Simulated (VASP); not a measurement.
Ru:

```
CELL_PARAMETERS angstrom
0.00000 1.90541 1.90541
1.90541 0.00000 1.90541
1.90541 1.90541 0.00000
ATOMIC_POSITIONS crystal
Ru 0.00000 0.00000 0.00000
```

This isn't the form of Ru at room conditions, which is hcp.

Base run:

```yaml
Program: VASP 6.6.1
Functional: PBE
Potentials_or_basis: VASP PAW PBE potentials, release 64 (Ru_pv)
Cutoff: 520 eV
k_mesh: 16 × 16 × 16
Occupations: fermi-dirac, width 0.05 eV
Spin: no spin polarisation
```

Its results: band gap on the k mesh zero (bands 7 and 8 overlap by 3.49 eV); pressure -0.1 GPa.

Question: The run is repeated on the same cell with these changes: functional from PBE to PBEsol. What comes out?

Answer: Band gap on the k mesh zero (bands 7 and 8 overlap by 3.51 eV); pressure -10.6 GPa.

PBEsol binds more tightly than PBE, so the same cell stands under less pressure.

Caveats: the cell stands under tension (at least some runs); the PAW data sets were made with another functional, which shifts forces and pressure a little (at least some runs).

Run times: of two timed runs behind this, the shorter needed 14 s of wall time and the longer 21 s, on one MPI rank of Intel Xeon Platinum 8488C (Sapphire Rapids). Launch command: `mpirun -np 1 vasp_std > vasp.out`. The hosts were shared, so the times are rough.
